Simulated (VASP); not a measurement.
Here is a VASP 6.6.1 calculation.

INCAR

```
ALGO = Normal
EDIFF = 1E-6
ENCUT = 500
GGA = PE
GGA_COMPAT = False
ISIF = 2
ISMEAR = 0
LASPH = True
LCHARG = False
LREAL = False
LWAVE = False
NBANDS = 16
NELM = 120
PREC = Accurate
SIGMA = 0.1
```

Contents of KPOINTS:

```
k-points
0
Gamma
  12 12 10
```

The input POSCAR:

```
ZrB2
1.0
    3.0777244899      0.0000000000      0.0000000000
   -1.5388622450      2.6653875941      0.0000000000
    0.0000000000      0.0000000000      3.4220212359
Zr B
1 2
Direct
    0.0000000000      0.0000000000      0.5000000000
    0.3333333333      0.6666666667      0.0000000000
    0.6666666667      0.3333333333      0.0000000000
```

Potentials or basis: VASP PAW PBE potentials, release 64 (Zr_sv, B).

Command:

```bash
$ cat potpaw_PBE.64/Zr_sv/POTCAR potpaw_PBE.64/B/POTCAR > POTCAR
$ mpirun -np 1 vasp_std > vasp.out
```

Estimate the pressure.

27.3 GPa.

Estimate the band gap on the k mesh.

zero (bands 9 and 10 overlap by 1.26 eV).

Stress tensor (GPa, compression positive):
```
27.23  0.00  0.00
 0.00 27.23  0.00
 0.00  0.00 27.32
```

Caveat: the cell stands under pressure.

Run time: the PBE single point behind this (3 atoms in its input) took 29 s of wall time on one MPI rank of Intel Xeon 8481C. The host was shared with other jobs, which can slow a run.
